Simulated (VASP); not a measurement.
# Na2Te2H (I4_1/amd) in VASP: single point with PBE

Aim: the single point of Na2Te2H with PBE.

Everything below comes from runs of VASP 6.6.1. Logs are shortened: lines on timing, memory, paths and dates and some standing lists are left out, and cuts for length are marked.

## Step 1: The cell of the first run

Symmetry: I4_1/amd, No. 141, tetragonal system. Conventional cell: a = 8.783 Å, b = 8.783 Å, c = 6.317 Å, α = 90.00°, β = 90.00°, γ = 90.00°. Na (site symmetry 2/m) has 6 Te at 3.16 to 3.48 Å and 2 H at 3.23 Å and 4 Na at 3.48 Å within 4.2 Å. Within 3.2 Å of Te (site symmetry 2/m) lie 2 H at 2.33 Å and 2 Na at 3.16 Å. H (site symmetry -4m2) has 4 Te at 2.33 Å within 3.1 Å.

The cell was generated, and may not be a known phase.

## Step 2: Single point, PBE

INCAR reads:

```
PREC     = Accurate       # precision mode
ENCUT    = 500            # plane-wave cutoff, eV
EDIFF    = 1E-6           # SCF threshold, eV
ISMEAR   = 0              # smearing method
SIGMA    = 0.2            # smearing width, eV
LREAL    = F              # projectors in reciprocal space
LASPH    = T              # aspherical terms in the spheres
NELM     = 120            # most SCF steps
ALGO     = Normal         # electronic algorithm
ISIF     = 2              # what is computed and relaxed
LWAVE    = F              # write WAVECAR
LCHARG   = F              # write CHGCAR
GGA      = PE             # functional
NBANDS   = 38             # bands
GGA_COMPAT= F
```

KPOINTS reads:

```
Automatic mesh
0
Gamma
  3 3 3
```

POSCAR reads:

```
Na2Te2H
1.0
   -4.3912914422      4.3912914422      3.1584809479
    4.3912914422     -4.3912914422      3.1584809479
    4.3912914422      4.3912914422     -3.1584809479
Na Te H
4 4 2
Direct
    0.8750000000      0.1250000000      0.7500000000
    0.3750000000      0.1250000000      0.2500000000
    0.8750000000      0.6250000000      0.7500000000
    0.8750000000      0.1250000000      0.2500000000
    0.3750000000      0.6250000000      0.7500000000
    0.8750000000      0.6250000000      0.2500000000
    0.3750000000      0.1250000000      0.7500000000
    0.3750000000      0.6250000000      0.2500000000
    0.5000000000      0.5000000000      0.0000000000
    0.2500000000      0.7500000000      0.5000000000
```

Potentials or basis: VASP PAW PBE potentials, release 64 (Na_pv, Te, H).

On the command line:

```bash
$ cat potpaw_PBE.64/Na_pv/POTCAR potpaw_PBE.64/Te/POTCAR potpaw_PBE.64/H/POTCAR > POTCAR
$ mpirun -np 1 vasp_std > vasp.out
```

OUTCAR:

```text
PREC = Accurate
   ENCUT = 500
   EDIFF = 1E-6
   ISMEAR = 0
   LREAL = F
   LASPH = T
   NELM = 120
   ISIF = 2
   GGA = PE

 ion  position               nearest neighbor table
   1  0.875  0.125  0.750-   5 3.16   5 3.16
   2  0.375  0.125  0.250-   6 3.16   6 3.16
   3  0.875  0.625  0.750-   7 3.16   7 3.16
   4  0.875  0.125  0.250-   8 3.16   8 3.16
   5  0.375  0.625  0.750-   1 3.16   1 3.16   8 3.48   8 3.48   7 3.48   7 3.48
   6  0.875  0.625  0.250-   2 3.16   2 3.16   8 3.48   8 3.48   7 3.48   7 3.48
   7  0.375  0.125  0.750-   3 3.16   3 3.16   6 3.48   5 3.48   5 3.48   6 3.48
   8  0.375  0.625  0.250-   4 3.16   4 3.16   6 3.48   5 3.48   6 3.48   5 3.48
   9  0.500  0.500  0.000-
  10  0.250  0.750  0.500-

  LATTYP: Found a body centered tetragonal cell.
 ALAT       =     8.7825828844
 C/A-ratio  =     0.7192601515

  Lattice vectors:

 A1 = (  -4.3912914422,   4.3912914422,   3.1584809479)
 A2 = (   4.3912914422,  -4.3912914422,   3.1584809479)
 A3 = (   4.3912914422,   4.3912914422,  -3.1584809479)

Analysis of symmetry for initial positions (statically):
=====================================================================
 Subroutine PRICEL returns:
 Original cell was already a primitive cell.

 Routine SETGRP: Setting up the symmetry group for a
 body centered tetragonal supercell.

 Subroutine GETGRP returns: Found 16 space group operations
 (whereof  8 operations were pure point group operations)
 out of a pool of 16 trial point group operations.

The static configuration has the point symmetry D_2d.
 The point group associated with its full space group is D_4h.

Analysis of symmetry for dynamics (positions and initial velocities):
=====================================================================
 Subroutine PRICEL returns:
 Original cell was already a primitive cell.

 Routine SETGRP: Setting up the symmetry group for a
 body centered tetragonal supercell.

 Subroutine GETGRP returns: Found 16 space group operations
 (whereof  8 operations were pure point group operations)
 out of a pool of 16 trial point group operations.

The dynamic configuration has the point symmetry D_2d.
 The point group associated with its full space group is D_4h.

 Subroutine INISYM returns: Found 16 space group operations
 (whereof  8 operations are pure point group operations),
 and found     1 'primitive' translations

----------------------------------------------------------------------------------------

                                     Primitive cell

  volume of cell :     243.6255

  direct lattice vectors                    reciprocal lattice vectors
    -4.391291442  4.391291442  3.158480948     0.000000000  0.113861721  0.158303947
     4.391291442 -4.391291442  3.158480948     0.113861721  0.000000000  0.158303947
     4.391291442  4.391291442 -3.158480948     0.113861721  0.113861721  0.000000000

  length of vectors
     6.967272275  6.967272275  6.967272275     0.194999054  0.194999054  0.161024790

  position of ions in fractional coordinates (direct lattice)
     0.875000000  0.125000000  0.750000000
     0.375000000  0.125000000  0.250000000
     0.875000000  0.625000000  0.750000000
     0.875000000  0.125000000  0.250000000
     0.375000000  0.625000000  0.750000000
     0.875000000  0.625000000  0.250000000
     0.375000000  0.125000000  0.750000000
     0.375000000  0.625000000  0.250000000
     0.500000000  0.500000000  0.000000000
     0.250000000  0.750000000  0.500000000

  ion indices of the primitive-cell ions
   primitive index   ion index
                 1           1
                 2           2
                 3           3
                 4           4
                 5           5
                 6           6
                 7           7
                 8           8
                 9           9
                10          10

----------------------------------------------------------------------------------------

 KPOINTS: Automatic mesh

Automatic generation of k-mesh.
 Grid dimensions read from file:
 generate k-points for:    3    3    3

 Generating k-lattice:

  Cartesian coordinates                     Fractional coordinates (reciprocal lattice)
     0.000000000  0.037953907  0.052767982     0.333333333  0.000000000 -0.000000000
     0.037953907  0.000000000  0.052767982     0.000000000  0.333333333 -0.000000000
     0.037953907  0.037953907  0.000000000     0.000000000  0.000000000  0.333333333

  Length of vectors
     0.064999685  0.064999685  0.053674930

  Shift w.r.t. Gamma in fractional coordinates (k-lattice)
     0.000000000  0.000000000  0.000000000

 Subroutine IBZKPT returns following result:
 ===========================================

 Found      6 irreducible k-points:

 Following reciprocal coordinates:
            Coordinates               Weight
  0.000000  0.000000  0.000000      1.000000
  0.333333 -0.000000  0.000000      8.000000
  0.333333  0.333333  0.000000      8.000000
 -0.333333  0.333333  0.000000      4.000000
 -0.333333  0.333333  0.333333      4.000000
 -0.333333 -0.333333  0.333333      2.000000
   k-points           NKPTS =      6   k-points in BZ     NKDIM =      6   number of bands    NBANDS=     38
   number of dos      NEDOS =    301   number of ions     NIONS =     10
   total plane-waves  NPLWV = 157464
   dimension x,y,z NGX =    54 NGY =   54 NGZ =   54
   dimension x,y,z NGXF=   108 NGYF=  108 NGZF=  108
   ions per type =               4   4   2
   NGX,Y,Z   is equivalent  to a cutoff of  12.88, 12.88, 12.88 a.u.
   NGXF,Y,Z  is equivalent  to a cutoff of  25.77, 25.77, 25.77 a.u.
 SYSTEM =  unknown system
   PREC   = accura    normal or accurate (medium, high low for compatibility)
   ISTART =      0    job   : 0-new  1-cont  2-samecut
   ICHARG =      2    charge: 1-file 2-atom 10-const
   ISPIN  =      1    spin polarized calculation?
   LNONCOLLINEAR =      F non collinear calculations
   LSORBIT =      F    spin-orbit coupling
   LASPH  =      T    aspherical Exc in radial PAW
   ENCUT  =  500.0 eV  36.75 Ry    6.06 a.u.  12.70 12.70 12.70*2*pi/ulx,y,z
   NELM   =    120;   NELMIN=  2; NELMDL= -5     # of ELM steps
   EDIFF  = 0.1E-05   stopping-criterion for ELM
   LREAL  =      F    real-space projection
   EDIFFG = 0.1E-04   stopping-criterion for IOM
   NSW    =      0    number of steps for IOM
   IBRION =     -1    ionic relax: 0-MD 1-quasi-New 2-CG
   NFREE  =      0    steps in history (QN), initial steepest desc. (CG)
   ISIF   =      2    stress and relaxation
   ISYM   =      2    0-nonsym 1-usesym 2-fastsym
   POTIM  = 0.5000    time-step for ionic-motion
   TEBEG  =    0.0;   TEEND  =   0.0 temperature during run
   PSTRESS=    0.0 pullay stress
   NELECT =      54.0000    total number of electrons
   NUPDOWN=      -1.0000    fix difference up-down
   EMIN   =  10.00;   EMAX   =-10.00  energy-range for DOS
   EFERMI =   0.00;   METHOD = LEGACY
   ISMEAR =     0;   SIGMA  =   0.20  broadening in eV -4-tet -1-fermi 0-gaus
   EFERMI_NEDOS =   21; number of points for ismear=-14 and -15
   IALGO  =     38    algorithm
   IMIX   =      4    mixing-type and parameters
     AMIX     =   0.40;   BMIX     =  1.00
     AMIX_MAG =   1.60;   BMIX_MAG =  1.00
  volume/ion in A,a.u.               =      24.36       164.41
  Fermi-wavevector in a.u.,A,eV,Ry     =   0.990752  1.872251 13.355349  0.981590
  Thomas-Fermi vector in A             =   2.122445
   LORBIT       =      0    0 simple, 1 ext, 2 COOP (PROOUT), +10 PAW based schemes
   GGA     = PE    functional components
   LHFCALC =     F    Hartree Fock is set to
   AEXX    =    0.0000 exact exchange contribution
   IVDW    =     0    specifies the selected vdW correction
   LEPSILON=     F    determine dielectric tensor
   LRPA    =     F    only Hartree local field effects (RPA)
 non-spin polarized calculation
 Gauss-broadening in eV      SIGMA  =   0.20
  energy-cutoff  :      500.00
  volume of cell :      243.63
 maximum number of plane-waves:      6204
 NGX is ok and might be reduce to    54

 number of electron      54.0000013 magnetization

 Free energy of the ion-electron system (eV)
  ---------------------------------------------------
  ext. energy  EPLUGINS =         0.00000000
  ---------------------------------------------------
  free energy    TOTEN  =       -26.43212652 eV

  energy without entropy =      -26.39841733  energy(sigma->0) =      -26.41527192

 E-fermi :   4.3028     XC(G=0):  -8.4158

 val. band max:        4.0837133977   @ k =   0.0000   0.0000   0.0000
 cond. band min:       4.3443916565   @ k =   0.3333  -0.0000   0.0000
 fundamental gap:      0.2606782588
 Fermi energy:         4.3027500140

 k-point     1 :       0.0000    0.0000    0.0000
  band No.  band energies     occupation
      1     -20.9170      2.00000
      2     -20.8988      2.00000
      3     -20.8988      2.00000
      4     -20.8814      2.00000
      5     -20.8707      2.00000
      6     -20.8584      2.00000
[... 30 lines left out ...]
     37       9.7513      0.00000
     38      10.1839      0.00000

 k-point     2 :       0.3333   -0.0000    0.0000
  band No.  band energies     occupation
      1     -20.9124      2.00000
      2     -20.8965      2.00000
      3     -20.8952      2.00000
      4     -20.8767      2.00000
      5     -20.8766      2.00000
      6     -20.8621      2.00000
[... 30 lines left out ...]
     37       8.5608      0.00000
     38       9.7377      0.00000

 k-point     3 :       0.3333    0.3333    0.0000
  band No.  band energies     occupation
      1     -20.9078      2.00000
      2     -20.9005      2.00000
      3     -20.8876      2.00000
      4     -20.8835      2.00000
      5     -20.8706      2.00000
      6     -20.8675      2.00000
[... 30 lines left out ...]
     37       8.7580      0.00000
     38       9.1124      0.00000

 k-point     4 :      -0.3333    0.3333    0.0000
  band No.  band energies     occupation
      1     -20.9109      2.00000
      2     -20.9020      2.00000
      3     -20.8907      2.00000
      4     -20.8770      2.00000
      5     -20.8762      2.00000
      6     -20.8652      2.00000
[... 30 lines left out ...]
     37       8.5283      0.00000
     38       8.8403      0.00000

 k-point     5 :      -0.3333    0.3333    0.3333
  band No.  band energies     occupation
      1     -20.9043      2.00000
      2     -20.8951      2.00000
      3     -20.8931      2.00000
      4     -20.8809      2.00000
      5     -20.8734      2.00000
      6     -20.8637      2.00000
[... 30 lines left out ...]
     37       8.4264      0.00000
     38       8.6791      0.00000

 k-point     6 :      -0.3333   -0.3333    0.3333
  band No.  band energies     occupation
      1     -20.9054      2.00000
      2     -20.8932      2.00000
      3     -20.8932      2.00000
      4     -20.8820      2.00000
      5     -20.8730      2.00000
      6     -20.8634      2.00000
[... 30 lines left out ...]
     37       9.1169      0.00000
     38       9.5806      0.00000

------------------------ aborting loop because EDIFF is reached ----------------------------------------

  FORCE on cell =-STRESS in cart. coord.  units (eV):
  Direction    XX          YY          ZZ          XY          YZ          ZX
  --------------------------------------------------------------------------------------
  -------------------------------------------------------------------------------------
  Total        0.6176201      0.6176201     -0.0544835      0.0000000      0.0000000      0.0000000
  in kB        4.0617129      4.0617129     -0.3583047      0.0000000      0.0000000      0.0000000
  external PRESSURE =       2.5883737 kB  Pullay stress =       0.0000000 kB

 VOLUME and BASIS-vectors are now :
 -----------------------------------------------------------------------------
  energy-cutoff  :      500.00
  volume of cell :      243.63
      direct lattice vectors                 reciprocal lattice vectors
    -4.391291442  4.391291442  3.158480948     0.000000000  0.113861721  0.158303947
     4.391291442 -4.391291442  3.158480948     0.113861721  0.000000000  0.158303947
     4.391291442  4.391291442 -3.158480948     0.113861721  0.113861721  0.000000000

 POSITION                                       TOTAL-FORCE (eV/Angst)
 -----------------------------------------------------------------------------------
      0.00000      6.58694      0.78962        -0.000000     -0.000000      0.000000
      0.00000      2.19565      0.78962        -0.000000      0.000000      0.000000
      2.19565      4.39129      2.36886        -0.000000      0.000000      0.000000
     -2.19565      4.39129      2.36886        -0.000000      0.000000      0.000000
      4.39129      2.19565      0.78962        -0.000000      0.000000      0.000000
      0.00000      2.19565      3.94810        -0.000000      0.000000      0.000000
      2.19565      4.39129     -0.78962        -0.000000      0.000000      0.000000
      2.19565      0.00000      2.36886        -0.000000      0.000000      0.000000
      0.00000      0.00000      3.15848        -0.000000     -0.000000     -0.000000
      4.39129      0.00000      1.57924         0.000000      0.000000     -0.000000
 -----------------------------------------------------------------------------------
    total drift:                                0.000000      0.000000     -0.000000

  FREE ENERGIE OF THE ION-ELECTRON SYSTEM (eV)
  ---------------------------------------------------
  free  energy   TOTEN  =       -26.4321265238 eV

  energy  without entropy=      -26.3984173260  energy(sigma->0) =      -26.41527192
```

Run time: 91 s. Hardware: 1 thread of Intel Xeon (Emerald Rapids), shared host; peak memory 0.41 GiB.

What came out:

| Quantity | Value |
| --- | --- |
| Free energy | -26.4321 eV |
| Pressure | 0.3 GPa |
| Band gap on the k mesh | zero (bands 27 and 28 overlap by 1.58 eV) |

Levels at points of the mesh, in eV from the Fermi level:
```csv
k point,band 24,band 25,band 26,band 27,band 28,band 29,band 30,band 31
"(0.00, 0.00, 0.00)",-2.19,-2.19,-0.22,0.57,0.57,0.78,1.13,1.14
```

Caveat: the k points lie up to 0.41 Å⁻¹ apart, too coarse for converged energies and pressures of a metal; spin-orbit coupling is left out, which moves the levels of the heavy elements.

The gap in the log of VASP goes by the Fermi energy; the results here count the filled bands.